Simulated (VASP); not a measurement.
# GaSb (R3m) in VASP: single point with r2SCAN

Aim: the single point of GaSb with r2SCAN.

Everything below comes from runs of VASP 6.6.1. Logs are shortened: lines on timing, memory, paths and dates and some standing lists are left out, and cuts for length are marked.

## Step 1: The cell of the first run

It takes space group R3m (No. 160, trigonal). Conventional cell: a = 4.510 Å, b = 4.510 Å, c = 10.444 Å, α = 90.00°, β = 90.00°, γ = 120.00°. Within 3.5 Å of Ga (site symmetry 3m) lie 4 Sb at 2.66 to 2.73 Å. Sb (site symmetry 3m) has 4 Ga at 2.66 to 2.73 Å within 3.5 Å.

## Step 2: Single point, r2SCAN (epitaxial 111 strain +4.0%)

The input, POSCAR:

```
GaSb
1.0
   -0.1160181300      3.0728024101      3.0728024101
    3.0728024101     -0.1160181300      3.0728024101
    3.0728024101      3.0728024101     -0.1160181300
Ga Sb
1 1
Direct
   -0.0025029122     -0.0025029122     -0.0025029122
    0.2525029122      0.2525029122      0.2525029122
```

The input, INCAR.step1:

```
SYSTEM = GaSb
  PREC = Accurate
  ENCUT = 550
  ISMEAR = -1
  SIGMA = 0.02
  LREAL = .False.
  LASPH = .True.
  NELM = 120
  NBANDS = 21
  GGA = PE
  ALGO = Normal
  EDIFF = 1E-5
  LWAVE = .True.
  LCHARG = .False.
  GGA_COMPAT = .False.
```

The input, INCAR.step2:

```
SYSTEM = GaSb
  PREC = Accurate
  ENCUT = 550
  EDIFF = 1E-6
  ISMEAR = -1
  SIGMA = 0.02
  LREAL = .False.
  LASPH = .True.
  NELM = 120
  ALGO = Normal
  ISIF = 2
  LWAVE = .False.
  LCHARG = .False.
  METAGGA = R2SCAN
  LMIXTAU = .True.
  NBANDS = 21
  ISTART = 1
  GGA_COMPAT = .False.
```

The input, KPOINTS:

```
Automatic mesh
0
Gamma
  8 8 8
  0 0 0
```

Potentials or basis: VASP PAW PBE potentials, release 64 (Ga_d, Sb_d_GW).

The run is started by

```
$ cat potpaw_PBE.64/Ga_d/POTCAR potpaw_PBE.64/Sb_d_GW/POTCAR > POTCAR
$ cp INCAR.step1 INCAR
$ mpirun -np 1 vasp_std > vasp.out
$ cp INCAR.step2 INCAR
$ mpirun -np 1 vasp_std > vasp.out
```

OUTCAR:

```text
SYSTEM = GaSb
   PREC = Accurate
   ENCUT = 550
   EDIFF = 1E-6
   ISMEAR = -1
   LREAL = .False.
   LASPH = .True.
   NELM = 120
   ISIF = 2
   METAGGA = R2SCAN
   ISTART = 1

 ion  position               nearest neighbor table
   1  0.997  0.997  0.997-   2 2.66   2 2.73   2 2.73   2 2.73
   2  0.253  0.253  0.253-   1 2.66   1 2.73   1 2.73   1 2.73

  LATTYP: Found a trigonal (rhomboedric) cell.
 ALAT       =     4.3471472841
 COS(alpha) =     0.4619143027

  Lattice vectors:

 A1 = (  -0.1160181300,   3.0728024101,   3.0728024101)
 A2 = (   3.0728024101,  -0.1160181300,   3.0728024101)
 A3 = (   3.0728024101,   3.0728024101,  -0.1160181300)

Analysis of symmetry for initial positions (statically):
=====================================================================
 Subroutine PRICEL returns:
 Original cell was already a primitive cell.

 Routine SETGRP: Setting up the symmetry group for a
 trigonal (rhombohedral) supercell.

 Subroutine GETGRP returns: Found  6 space group operations
 (whereof  6 operations were pure point group operations)
 out of a pool of 12 trial point group operations.

The static configuration has the point symmetry C_3v.

Analysis of symmetry for dynamics (positions and initial velocities):
=====================================================================
 Subroutine PRICEL returns:
 Original cell was already a primitive cell.

 Routine SETGRP: Setting up the symmetry group for a
 trigonal (rhombohedral) supercell.

 Subroutine GETGRP returns: Found  6 space group operations
 (whereof  6 operations were pure point group operations)
 out of a pool of 12 trial point group operations.

The dynamic configuration has the point symmetry C_3v.

 Subroutine INISYM returns: Found  6 space group operations
 (whereof  6 operations are pure point group operations),
 and found     1 'primitive' translations

----------------------------------------------------------------------------------------

                                     Primitive cell

  volume of cell :      61.3123

  direct lattice vectors                    reciprocal lattice vectors
    -0.116018130  3.072802410  3.072802410    -0.153780765  0.159814806  0.159814806
     3.072802410 -0.116018130  3.072802410     0.159814806 -0.153780765  0.159814806
     3.072802410  3.072802410 -0.116018130     0.159814806  0.159814806 -0.153780765

  length of vectors
     4.347147284  4.347147284  4.347147284     0.273368009  0.273368009  0.273368009

  position of ions in fractional coordinates (direct lattice)
     0.997497088  0.997497088  0.997497088
     0.252502912  0.252502912  0.252502912

  ion indices of the primitive-cell ions
   primitive index   ion index
                 1           1
                 2           2

----------------------------------------------------------------------------------------

 KPOINTS: Automatic mesh

Automatic generation of k-mesh.
 Grid dimensions read from file:
 generate k-points for:    8    8    8

 Generating k-lattice:

  Cartesian coordinates                     Fractional coordinates (reciprocal lattice)
    -0.019222596  0.019976851  0.019976851     0.125000000  0.000000000  0.000000000
     0.019976851 -0.019222596  0.019976851     0.000000000  0.125000000  0.000000000
     0.019976851  0.019976851 -0.019222596     0.000000000  0.000000000  0.125000000

  Length of vectors
     0.034171001  0.034171001  0.034171001

  Shift w.r.t. Gamma in fractional coordinates (k-lattice)
     0.000000000  0.000000000  0.000000000

 Subroutine IBZKPT returns following result:
 ===========================================

 Found     65 irreducible k-points:

 Following reciprocal coordinates:
            Coordinates               Weight
  0.000000  0.000000  0.000000      1.000000
  0.125000  0.000000  0.000000      6.000000
  0.250000  0.000000  0.000000      6.000000
  0.375000  0.000000 -0.000000      6.000000
  0.500000  0.000000  0.000000      3.000000
  0.125000  0.125000 -0.000000      6.000000
[... 16 lines left out ...]
  0.250000  0.125000  0.125000      6.000000
  0.375000  0.125000  0.125000      6.000000
 [... further k-points ...]
   k-points           NKPTS =     65   k-points in BZ     NKDIM =     65   number of bands    NBANDS=     21
   number of dos      NEDOS =    301   number of ions     NIONS =      2
   total plane-waves  NPLWV =  46656
   dimension x,y,z NGX =    36 NGY =   36 NGZ =   36
   dimension x,y,z NGXF=    72 NGYF=   72 NGZF=   72
   ions per type =               1   1
   NGX,Y,Z   is equivalent  to a cutoff of  13.77, 13.77, 13.77 a.u.
   NGXF,Y,Z  is equivalent  to a cutoff of  27.53, 27.53, 27.53 a.u.
 SYSTEM =  GaSb
   PREC   = accura    normal or accurate (medium, high low for compatibility)
   ISTART =      1    job   : 0-new  1-cont  2-samecut
   ICHARG =      0    charge: 1-file 2-atom 10-const
   ISPIN  =      1    spin polarized calculation?
   LNONCOLLINEAR =      F non collinear calculations
   LSORBIT =      F    spin-orbit coupling
   LASPH  =      T    aspherical Exc in radial PAW
   ENCUT  =  550.0 eV  40.42 Ry    6.36 a.u.   8.31  8.31  8.31*2*pi/ulx,y,z
   NELM   =    120;   NELMIN=  2; NELMDL=  0     # of ELM steps
   EDIFF  = 0.1E-05   stopping-criterion for ELM
   LREAL  =      F    real-space projection
[... 7 lines left out ...]
   TEBEG  =    0.0;   TEEND  =   0.0 temperature during run
   PSTRESS=    0.0 pullay stress
   NELECT =      28.0000    total number of electrons
   NUPDOWN=      -1.0000    fix difference up-down
   EMIN   =  10.00;   EMAX   =-10.00  energy-range for DOS
   EFERMI =   0.00;   METHOD = LEGACY
   ISMEAR =    -1;   SIGMA  =   0.02  broadening in eV -4-tet -1-fermi 0-gaus
   EFERMI_NEDOS =   21; number of points for ismear=-14 and -15
   IALGO  =     38    algorithm
   IMIX   =      4    mixing-type and parameters
     AMIX     =   0.40;   BMIX     =  1.00
     AMIX_MAG =   1.60;   BMIX_MAG =  1.00
  volume/ion in A,a.u.               =      30.66       206.88
  Fermi-wavevector in a.u.,A,eV,Ry     =   1.260700  2.382377 21.624602  1.589363
  Thomas-Fermi vector in A             =   2.394196
   LORBIT       =      0    0 simple, 1 ext, 2 COOP (PROOUT), +10 PAW based schemes
   METAGGA = R2SCAN    functional components
   LHFCALC =     F    Hartree Fock is set to
   AEXX    =    0.0000 exact exchange contribution
   IVDW    =     0    specifies the selected vdW correction
   LEPSILON=     F    determine dielectric tensor
   LRPA    =     F    only Hartree local field effects (RPA)
 non-spin polarized calculation
  energy-cutoff  :      550.00
  volume of cell :       61.31
 maximum number of plane-waves:      1808
 NGX is ok and might be reduce to    36
   NGX = 17   NGY = 17   NGZ = 17

 number of electron      28.0000005 magnetization

 Free energy of the ion-electron system (eV)
  ---------------------------------------------------
  ext. energy  EPLUGINS =         0.00000000
  ---------------------------------------------------
  free energy    TOTEN  =       -37.57054224 eV

  energy without entropy =      -37.57045982  energy(sigma->0) =      -37.57050103

 E-fermi :   3.0692     XC(G=0):  -9.7365

 val. band max:        2.9929504269   @ k =   0.1250   0.0000   0.0000
 cond. band min:       3.1066111153   @ k =   0.5000   0.5000   0.5000
 fundamental gap:      0.1136606883
 Fermi energy:         3.0691968179

 k-point     1 :       0.0000    0.0000    0.0000
  band No.  band energies     occupation
      1     -26.3287      2.00000
      2     -26.3287      2.00000
      3     -26.3253      2.00000
      4     -26.3063      2.00000
      5     -26.3063      2.00000
      6     -12.3191      2.00000
[... 13 lines left out ...]
     20      12.1336      0.00000
     21      12.1336      0.00000

 k-point     2 :       0.1250    0.0000    0.0000
  band No.  band energies     occupation
      1     -26.3285      2.00000
      2     -26.3283      2.00000
      3     -26.3250      2.00000
      4     -26.3063      2.00000
      5     -26.3061      2.00000
      6     -12.3223      2.00000
[... 13 lines left out ...]
     20      11.2771      0.00000
     21      11.5440      0.00000

 k-point     3 :       0.2500    0.0000    0.0000
  band No.  band energies     occupation
      1     -26.3282      2.00000
      2     -26.3274      2.00000
      3     -26.3244      2.00000
      4     -26.3065      2.00000
      5     -26.3055      2.00000
      6     -12.3297      2.00000
[... 13 lines left out ...]
     20      10.9038      0.00000
     21      11.5000      0.00000

 k-point     4 :       0.3750    0.0000   -0.0000
  band No.  band energies     occupation
      1     -26.3279      2.00000
      2     -26.3266      2.00000
      3     -26.3238      2.00000
      4     -26.3066      2.00000
      5     -26.3049      2.00000
      6     -12.3369      2.00000
[... 13 lines left out ...]
     20      11.6508      0.00000
     21      12.6292      0.00000

 k-point     5 :       0.5000    0.0000    0.0000
  band No.  band energies     occupation
      1     -26.3278      2.00000
      2     -26.3262      2.00000
      3     -26.3235      2.00000
      4     -26.3067      2.00000
      5     -26.3046      2.00000
      6     -12.3399      2.00000
[... 13 lines left out ...]
     20      12.8169      0.00000
     21      12.9419      0.00000
[... 382 lines left out ...]
     20      14.0685      0.00000
     21      14.7296      0.00000

 k-point    22 :       0.1250    0.1250    0.1250
  band No.  band energies     occupation
      1     -26.3283      2.00000
      2     -26.3283      2.00000
      3     -26.3253      2.00000
      4     -26.3060      2.00000
      5     -26.3060      2.00000
      6     -12.3236      2.00000
[... 13 lines left out ...]
     20      11.2183      0.00000
     21      11.2183      0.00000

 k-point    23 :       0.2500    0.1250    0.1250
  band No.  band energies     occupation
      1     -26.3279      2.00000
      2     -26.3279      2.00000
      3     -26.3249      2.00000
      4     -26.3063      2.00000
      5     -26.3053      2.00000
      6     -12.3293      2.00000
[... 13 lines left out ...]
     20      11.0709      0.00000
     21      11.5943      0.00000

 k-point    24 :       0.3750    0.1250    0.1250
  band No.  band energies     occupation
      1     -26.3277      2.00000
      2     -26.3270      2.00000
      3     -26.3242      2.00000
      4     -26.3065      2.00000
      5     -26.3048      2.00000
      6     -12.3366      2.00000
[... 13 lines left out ...]
     20      11.8255      0.00000
     21      12.8948      0.00000

 [... further k-points ...]
[... 5 lines left out ...]
  --------------------------------------------------------------------------------------
  -------------------------------------------------------------------------------------
  Total       -1.0475732     -1.0475732     -1.0475732      0.5217351      0.5217351      0.5217351
  in kB      -27.3745679    -27.3745679    -27.3745679     13.6336749     13.6336749     13.6336749
  external PRESSURE =     -27.3745679 kB  Pullay stress =       0.0000000 kB

 VOLUME and BASIS-vectors are now :
 -----------------------------------------------------------------------------
  energy-cutoff  :      550.00
  volume of cell :       61.31
      direct lattice vectors                 reciprocal lattice vectors
    -0.116018130  3.072802410  3.072802410    -0.153780765  0.159814806  0.159814806
     3.072802410 -0.116018130  3.072802410     0.159814806 -0.153780765  0.159814806
     3.072802410  3.072802410 -0.116018130     0.159814806  0.159814806 -0.153780765

 POSITION                                       TOTAL-FORCE (eV/Angst)
 -----------------------------------------------------------------------------------
      6.01450      6.01450      6.01450         0.001115      0.001115      0.001115
      1.52249      1.52249      1.52249        -0.001115     -0.001115     -0.001115
 -----------------------------------------------------------------------------------
    total drift:                               -0.005404     -0.005404     -0.005404

  FREE ENERGIE OF THE ION-ELECTRON SYSTEM (eV)
  ---------------------------------------------------
  free  energy   TOTEN  =       -37.5705422387 eV

  energy  without entropy=      -37.5704598217  energy(sigma->0) =      -37.57050103
```

Run time: 5.7 min. Hardware: 1 thread of Intel Xeon Platinum 8259CL at 2.50GHz (Skylake/Cascade Lake), shared host; peak memory 0.29 GiB.

What came out:

```yaml
Free_energy: -37.5705 eV
Pressure: -2.7 GPa
Band_gap_on_the_k_mesh: 0.11 eV (least direct gap 0.40 eV)
```

Stress tensor (GPa, compression positive):
```
-2.74  1.36  1.36
 1.36 -2.74  1.36
 1.36  1.36 -2.74
```

Caveat: the cell differs from its parent crystal (epitaxial 111 strain +4.0%); semilocal functionals underestimate gaps, and a narrow one can read as zero; the PAW data sets were made with another functional, which shifts forces and pressure a little; spin-orbit coupling is left out, which moves the levels of the heavy elements.
